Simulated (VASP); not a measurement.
# Al15CuN16 (a cell with a defect) in VASP: further runs

Aim: see how the results for Al15CuN16 (a cell with a defect) move with the level of theory and the settings. Levels: PBE, LDA. Tasks: relaxation of the atoms, single point.

All numbers are computed with VASP 6.6.1; they aren't measurements. Logs are shortened: lines on timing, memory, paths and dates and some standing lists are left out, and cuts for length are marked.

## 1. The cell of the first run

The cell holds a defect, 32 atoms: a = 6.260 Å, b = 6.260 Å, c = 10.035 Å, α = 90.00°, β = 90.00°, γ = 120.00°.

## 2. Relaxation of the atoms, PBE

File INCAR:

```
SYSTEM = Al15CuN16
  PREC = Accurate
  ENCUT = 520
  EDIFF = 1E-7
  ISMEAR = -1
  SIGMA = 0.01
  LREAL = Auto
  LASPH = .TRUE.
  NELM = 60
  ALGO = Normal
  ISIF = 2
  LWAVE = .FALSE.
  LCHARG = .FALSE.
  GGA = PE
  IBRION = 2
  NSW = 100
  EDIFFG = -0.03
```

File KPOINTS:

```
Automatic mesh
0
Gamma
  1 1 1
  0.25 0.25 0.25
```

File POSCAR:

```
Al15CuN16
1.0
    6.2595139100      0.0000000600      0.0000000000
   -3.1297570100      5.4208980300      0.0000000000
    0.0000000000      0.0000000000     10.0348065900
Al Cu N
15 1 16
Direct
    0.3333333300      0.1666666700      0.2496176900
    0.3333333300      0.1666666700      0.7496176900
    0.1666666700      0.3333333300      0.9996176900
    0.3333333300      0.6666666700      0.2496176900
    0.1666666700      0.8333333300      0.4996176900
    0.3333333300      0.6666666700      0.7496176900
    0.1666666700      0.8333333300      0.9996176900
    0.8333333300      0.1666666700      0.2496176900
    0.6666666700      0.3333333300      0.4996176900
    0.8333333300      0.1666666700      0.7496176900
    0.6666666700      0.3333333300      0.9996176900
    0.8333333300      0.6666666700      0.2496176900
    0.6666666700      0.8333333300      0.4996176900
    0.8333333300      0.6666666700      0.7496176900
    0.6666666700      0.8333333300      0.9996176900
    0.1666666700      0.3333333300      0.4996176900
    0.3333333300      0.1666666700      0.4403823100
    0.1666666700      0.3333333300      0.1903823100
    0.3333333300      0.1666666700      0.9403823100
    0.1666666700      0.3333333300      0.6903823100
    0.3333333300      0.6666666700      0.4403823100
    0.1666666700      0.8333333300      0.1903823100
    0.3333333300      0.6666666700      0.9403823100
    0.1666666700      0.8333333300      0.6903823100
    0.8333333300      0.1666666700      0.4403823100
    0.6666666700      0.3333333300      0.1903823100
    0.8333333300      0.1666666700      0.9403823100
    0.6666666700      0.3333333300      0.6903823100
    0.8333333300      0.6666666700      0.4403823100
    0.6666666700      0.8333333300      0.1903823100
    0.8333333300      0.6666666700      0.9403823100
    0.6666666700      0.8333333300      0.6903823100
```

Potentials or basis: VASP PAW PBE potentials, release 64 (Al, Cu, N).

Started as:

```bash
$ cat potpaw_PBE.64/Al/POTCAR potpaw_PBE.64/Cu/POTCAR potpaw_PBE.64/N/POTCAR > POTCAR
$ mpirun -np 1 vasp_std > vasp.out
```

OUTCAR:

```text
SYSTEM = Al15CuN16
   PREC = Accurate
   ENCUT = 520
   EDIFF = 1E-7
   ISMEAR = -1
   LREAL = Auto
   LASPH = .TRUE.
   NELM = 60
   ISIF = 2
   GGA = PE
   IBRION = 2
   NSW = 100
   EDIFFG = -0.03

 ion  position               nearest neighbor table
   1  0.333  0.167  0.250-  18 1.90  26 1.90  22 1.90  17 1.91   3 3.09   9 3.09  11 3.09   5 3.09
                             7 3.09  12 3.13  12 3.13   8 3.13   8 3.13   4 3.13   4 3.13
   2  0.333  0.167  0.750-  20 1.90  28 1.90  24 1.90  19 1.91   3 3.09   9 3.09  11 3.09   5 3.09
                             7 3.09  14 3.13  14 3.13  10 3.13  10 3.13   6 3.13   6 3.13
   3  0.167  0.333  1.000-  19 1.90  27 1.90  23 1.90  18 1.91   1 3.09   2 3.09   8 3.09  10 3.09
                             4 3.09   6 3.09  15 3.13  15 3.13  11 3.13  11 3.13   7 3.13   7 3.13
   4  0.333  0.667  0.250-  22 1.90  30 1.90  18 1.90  21 1.91   5 3.09   7 3.09  13 3.09  15 3.09
                             3 3.09   8 3.13   8 3.13  12 3.13  12 3.13   1 3.13   1 3.13
   5  0.167  0.833  0.500-  21 1.90  29 1.90  17 1.90  24 1.91   4 3.09   6 3.09  12 3.09  14 3.09
                             1 3.09   2 3.09   9 3.13   9 3.13  13 3.13  13 3.13
   6  0.333  0.667  0.750-  24 1.90  32 1.90  20 1.90  23 1.91   5 3.09   7 3.09  13 3.09  15 3.09
                             3 3.09  10 3.13  10 3.13  14 3.13  14 3.13   2 3.13   2 3.13
   7  0.167  0.833  1.000-  23 1.90  31 1.90  19 1.90  22 1.91   4 3.09   6 3.09  12 3.09  14 3.09
                             1 3.09   2 3.09  11 3.13  11 3.13  15 3.13  15 3.13   3 3.13   3 3.13
   8  0.833  0.167  0.250-  26 1.90  18 1.90  30 1.90  25 1.91   9 3.09  11 3.09   3 3.09  13 3.09
                            15 3.09   4 3.13   4 3.13   1 3.13   1 3.13  12 3.13  12 3.13
   9  0.667  0.333  0.500-  25 1.90  17 1.90  29 1.90  28 1.91   8 3.09  10 3.09   1 3.09   2 3.09
[... 16 lines left out ...]
  19  0.333  0.167  0.940-   3 1.90  11 1.90   7 1.90   2 1.91
  20  0.167  0.333  0.690-   2 1.90  10 1.90   6 1.90  16 1.91
  21  0.333  0.667  0.440-   5 1.90  13 1.90  16 1.90   4 1.91
[... 9 lines left out ...]
  31  0.833  0.667  0.940-  15 1.90   7 1.90  11 1.90  14 1.91
  32  0.667  0.833  0.690-  14 1.90   6 1.90  10 1.90  13 1.91

  LATTYP: Found a hexagonal cell.
 ALAT       =     6.2595139100
 C/A-ratio  =     1.6031287308

  Lattice vectors:

 A1 = (   6.2595139100,   0.0000000600,   0.0000000000)
 A2 = (  -3.1297570100,   5.4208980300,   0.0000000000)
 A3 = (   0.0000000000,   0.0000000000,  10.0348065900)

Analysis of symmetry for initial positions (statically):
=====================================================================
 Subroutine PRICEL returns:
 Original cell was already a primitive cell.

 Routine SETGRP: Setting up the symmetry group for a
 hexagonal supercell.

 Subroutine GETGRP returns: Found  6 space group operations
 (whereof  2 operations were pure point group operations)
 out of a pool of 24 trial point group operations.

The static configuration has the point symmetry C_1h.
 The point group associated with its full space group is C_3v.

Analysis of symmetry for dynamics (positions and initial velocities):
=====================================================================
 Subroutine PRICEL returns:
 Original cell was already a primitive cell.

 Routine SETGRP: Setting up the symmetry group for a
 hexagonal supercell.

 Subroutine GETGRP returns: Found  6 space group operations
 (whereof  2 operations were pure point group operations)
 out of a pool of 24 trial point group operations.

The dynamic configuration has the point symmetry C_1h.
 The point group associated with its full space group is C_3v.

 Subroutine INISYM returns: Found  6 space group operations
 (whereof  2 operations are pure point group operations),
 and found     1 'primitive' translations

----------------------------------------------------------------------------------------

                                     Primitive cell

  volume of cell :     340.5029

  direct lattice vectors                    reciprocal lattice vectors
     6.259513910  0.000000060  0.000000000     0.159756813  0.092235641  0.000000000
    -3.129757010  5.420898030  0.000000000    -0.000000002  0.184471279  0.000000000
     0.000000000  0.000000000 10.034806590     0.000000000  0.000000000  0.099653141

  length of vectors
     6.259513910  6.259513910 10.034806590     0.184471279  0.184471279  0.099653141

  position of ions in fractional coordinates (direct lattice)
     0.333333330  0.166666670  0.249617690
     0.333333330  0.166666670  0.749617690
     0.166666670  0.333333330  0.999617690
     0.333333330  0.666666670  0.249617690
     0.166666670  0.833333330  0.499617690
     0.333333330  0.666666670  0.749617690
[... 24 lines left out ...]
     0.833333330  0.666666670  0.940382310
     0.666666670  0.833333330  0.690382310

  ion indices of the primitive-cell ions
   primitive index   ion index
                 1           1
                 2           2
                 3           3
                 4           4
                 5           5
                 6           6
[... 24 lines left out ...]
                31          31
                32          32

----------------------------------------------------------------------------------------

 KPOINTS: Automatic mesh

Automatic generation of k-mesh.
 Grid dimensions read from file:
 generate k-points for:    1    1    1

 Generating k-lattice:

  Cartesian coordinates                     Fractional coordinates (reciprocal lattice)
     0.159756813  0.092235641  0.000000000     1.000000000  0.000000000  0.000000000
    -0.000000002  0.184471279  0.000000000     0.000000000  1.000000000  0.000000000
     0.000000000  0.000000000  0.099653141     0.000000000  0.000000000  1.000000000

  Length of vectors
     0.184471279  0.184471279  0.099653141

  Shift w.r.t. Gamma in fractional coordinates (k-lattice)
     0.250000000  0.250000000  0.250000000

 Subroutine IBZKPT returns following result:
 ===========================================

 Found      1 irreducible k-points:

 Following reciprocal coordinates:
            Coordinates               Weight
  0.250000  0.250000  0.250000     12.000000
   k-points           NKPTS =      1   k-points in BZ     NKDIM =      1   number of bands    NBANDS=     85
   number of dos      NEDOS =    301   number of ions     NIONS =     32
   total plane-waves  NPLWV = 184320
   dimension x,y,z NGX =    48 NGY =   48 NGZ =   80
   dimension x,y,z NGXF=    96 NGYF=   96 NGZF=  160
   ions per type =              15   1  16
   NGX,Y,Z   is equivalent  to a cutoff of  12.75, 12.75, 13.25 a.u.
   NGXF,Y,Z  is equivalent  to a cutoff of  25.50, 25.50, 26.51 a.u.
 SYSTEM =  Al15CuN16
   PREC   = accura    normal or accurate (medium, high low for compatibility)
   ISTART =      0    job   : 0-new  1-cont  2-samecut
   ICHARG =      2    charge: 1-file 2-atom 10-const
   ISPIN  =      1    spin polarized calculation?
   LNONCOLLINEAR =      F non collinear calculations
   LSORBIT =      F    spin-orbit coupling
   LASPH  =      T    aspherical Exc in radial PAW
   ENCUT  =  520.0 eV  38.22 Ry    6.18 a.u.  11.64 11.64 18.66*2*pi/ulx,y,z
   NELM   =     60;   NELMIN=  2; NELMDL= -5     # of ELM steps
   EDIFF  = 0.1E-06   stopping-criterion for ELM
   LREAL  =      T    real-space projection
   EDIFFG = -.3E-01   stopping-criterion for IOM
   NSW    =    100    number of steps for IOM
   IBRION =      2    ionic relax: 0-MD 1-quasi-New 2-CG
   NFREE  =      1    steps in history (QN), initial steepest desc. (CG)
   ISIF   =      2    stress and relaxation
   ISYM   =      2    0-nonsym 1-usesym 2-fastsym
   POTIM  = 0.5000    time-step for ionic-motion
   TEBEG  =    0.0;   TEEND  =   0.0 temperature during run
   PSTRESS=    0.0 pullay stress
   NELECT =     136.0000    total number of electrons
   NUPDOWN=      -1.0000    fix difference up-down
   EMIN   =  10.00;   EMAX   =-10.00  energy-range for DOS
   EFERMI =   0.00;   METHOD = LEGACY
   ISMEAR =    -1;   SIGMA  =   0.01  broadening in eV -4-tet -1-fermi 0-gaus
   EFERMI_NEDOS =   21; number of points for ismear=-14 and -15
   IALGO  =     38    algorithm
   IMIX   =      4    mixing-type and parameters
     AMIX     =   0.40;   BMIX     =  1.00
     AMIX_MAG =   1.60;   BMIX_MAG =  1.00
  volume/ion in A,a.u.               =      10.64        71.81
  Fermi-wavevector in a.u.,A,eV,Ry     =   1.205630  2.278311 19.776675  1.453545
  Thomas-Fermi vector in A             =   2.341321
   LORBIT       =      0    0 simple, 1 ext, 2 COOP (PROOUT), +10 PAW based schemes
   GGA     = PE    functional components
   LHFCALC =     F    Hartree Fock is set to
   AEXX    =    0.0000 exact exchange contribution
   IVDW    =     0    specifies the selected vdW correction
   LEPSILON=     F    determine dielectric tensor
   LRPA    =     F    only Hartree local field effects (RPA)
 conjugate gradient relaxation of ions
 non-spin polarized calculation
  energy-cutoff  :      520.00
  volume of cell :      340.50
 maximum number of plane-waves:      9148
 NGX is ok and might be reduce to    48

--------------------------------------- Ionic step        1  -------------------------------------------

 number of electron     135.9999972 magnetization

 Free energy of the ion-electron system (eV)
  ---------------------------------------------------
  ext. energy  EPLUGINS =         0.00000000
  ---------------------------------------------------
  free energy    TOTEN  =      -234.59064908 eV

  energy without entropy =     -234.56850198  energy(sigma->0) =     -234.57957553

------------------------ aborting loop because EDIFF is reached ----------------------------------------

  FORCE on cell =-STRESS in cart. coord.  units (eV):
  Direction    XX          YY          ZZ          XY          YZ          ZX
  --------------------------------------------------------------------------------------
  -------------------------------------------------------------------------------------
  Total       -0.7418114     -0.7418114      5.8865645      0.0000000      0.0000000      0.0000000
  in kB       -3.4904644     -3.4904644     27.6982054      0.0000000      0.0000000      0.0000000
  external PRESSURE =       6.9057589 kB  Pullay stress =       0.0000000 kB
[... 449 lines left out ...]
--------------------------------------- Ionic step        8  -------------------------------------------

 number of electron     135.9999983 magnetization

 Free energy of the ion-electron system (eV)
  ---------------------------------------------------
  ext. energy  EPLUGINS =         0.00000000
  ---------------------------------------------------
  free energy    TOTEN  =      -234.83031947 eV

  energy without entropy =     -234.81203340  energy(sigma->0) =     -234.82117643

 E-fermi :   6.3974     XC(G=0): -10.8955

 val. band max:        6.3816423922   @ k =   0.2500   0.2500   0.2500
 cond. band min:       6.4132418382   @ k =   0.2500   0.2500   0.2500
 fundamental gap:      0.0315994460
 Fermi energy:         6.3974421152

 k-point     1 :       0.2500    0.2500    0.2500
  band No.  band energies     occupation
      1      -8.6629      2.00000
      2      -8.2583      2.00000
      3      -8.0618      2.00000
      4      -8.0078      2.00000
      5      -7.7250      2.00000
      6      -7.6688      2.00000
[... 72 lines left out ...]
     79      12.7422      0.00000
     80      12.9407      0.00000
 [bands above 80 left out]

------------------------ aborting loop because EDIFF is reached ----------------------------------------

  FORCE on cell =-STRESS in cart. coord.  units (eV):
  Direction    XX          YY          ZZ          XY          YZ          ZX
  --------------------------------------------------------------------------------------
  -------------------------------------------------------------------------------------
  Total       -1.2539320     -1.2539320      7.6788483      0.0000000      0.0000000     -0.0000000
  in kB       -5.9001588     -5.9001588     36.1314852      0.0000000      0.0000000     -0.0000000
  external PRESSURE =       8.1103892 kB  Pullay stress =       0.0000000 kB
[... 47 lines left out ...]
  FREE ENERGIE OF THE ION-ELECTRON SYSTEM (eV)
  ---------------------------------------------------
  free  energy   TOTEN  =      -234.8303194651 eV

  energy  without entropy=     -234.8120334047  energy(sigma->0) =     -234.82117643

 reached required accuracy - stopping structural energy minimisation
```

Run time: 16 min. Hardware: 1 thread of Intel Xeon Platinum 8259CL at 2.50GHz (Skylake/Cascade Lake), shared host; peak memory 0.5 GiB.

What came out:

- Free energy: -234.8303 eV
- Energy gained by relaxing: 7.5 meV/atom
- Ionic steps: 8
- Pressure after relaxing: 0.8 GPa
- Largest force after relaxing: 0.017 eV/Å

Forces in eV/Å, atoms in the order of the input:
```
Al  -0.006  0.003 -0.013
Al  -0.003  0.002  0.015
Al   0.000  0.000 -0.006
Al   0.000 -0.007 -0.013
Al  -0.001 -0.001  0.010
Al   0.000 -0.004  0.015
Al   0.006  0.003 -0.011
Al   0.006  0.003 -0.013
Al   0.000  0.001  0.010
Al   0.003  0.002  0.015
Al   0.000 -0.007 -0.011
Al   0.000  0.000 -0.005
Al   0.001 -0.001  0.010
Al   0.000  0.000  0.009
Al  -0.006  0.003 -0.011
Cu   0.000  0.000  0.014
N   -0.007  0.004 -0.014
N    0.000  0.000 -0.017
N   -0.014  0.008  0.005
N    0.000  0.000  0.005
N    0.000 -0.008 -0.014
N    0.003  0.002  0.000
N    0.000 -0.016  0.005
N    0.005  0.003  0.006
N    0.007  0.004 -0.014
N    0.000 -0.004  0.000
N    0.014  0.008  0.005
N    0.000 -0.006  0.006
N    0.000  0.000  0.001
N   -0.003  0.002  0.000
N    0.000  0.000  0.003
N   -0.005  0.003  0.006
```

Step by step:
```tsv
step	energy change (eV)	largest force (eV/Å)	pressure (GPa)
1	0.0000	1.5179	0.69
2	-0.2197	0.3348	0.80
3	-0.2198	0.3203	0.80
4	-0.2335	0.1629	0.82
5	-0.2365	0.0992	0.81
6	-0.2391	0.0454	0.81
7	-0.2391	0.0473	0.81
8	-0.2397	0.0171	0.81
```

Final structure:
```xyz
32
Lattice="6.2595 0.0000 0.0000 -3.1298 5.4209 0.0000 0.0000 0.0000 10.0348" Properties=species:S:1:pos:R:3 pbc="T T T"
Al    1.5665    0.9025    2.5042
Al    1.5767    0.8966    7.5235
Al    0.0000    1.8070   10.0278
Al    0.0000    3.6158    2.5042
Al   -1.5739    4.5122    5.0278
Al    0.0000    3.6276    7.5235
Al   -1.5678    4.5157   10.0335
Al    4.6930    0.9025    2.5042
Al    3.1298    1.8174    5.0278
Al    4.6828    0.8966    7.5235
Al    3.1298    1.8103   10.0335
Al    3.1298    3.6139    2.5090
Al    1.5739    4.5122    5.0278
Al    3.1298    3.6139    7.5310
Al    1.5678    4.5157   10.0335
Cu    0.0000    1.8070    5.0187
N     1.6326    0.8644    4.3971
N     0.0000    1.8070    1.9020
N     1.5680    0.9017    9.4317
N     0.0000    1.8070    7.0027
N     0.0000    3.6921    4.3971
N    -1.5689    4.5151    1.8970
N     0.0000    3.6176    9.4317
N    -1.5675    4.5159    6.9282
N     4.6269    0.8644    4.3971
N     3.1298    1.8116    1.8970
N     4.6915    0.9017    9.4317
N     3.1298    1.8100    6.9282
N     3.1298    3.6139    4.4129
N     1.5689    4.5151    1.8970
N     3.1298    3.6139    9.4295
N     1.5675    4.5159    6.9282
```

Levels at points of the mesh, in eV from the Fermi level:
```tsv
k point	band 66	band 67	band 68	band 69	band 70	band 71
(0.25, 0.25, 0.25)	-1.00	-0.52	-0.02	0.02	4.98	5.41
```

Caveat: the k points lie up to 1.16 Å⁻¹ apart, too coarse for converged energies, forces and pressures.

(Continued in part 2 of 2.)
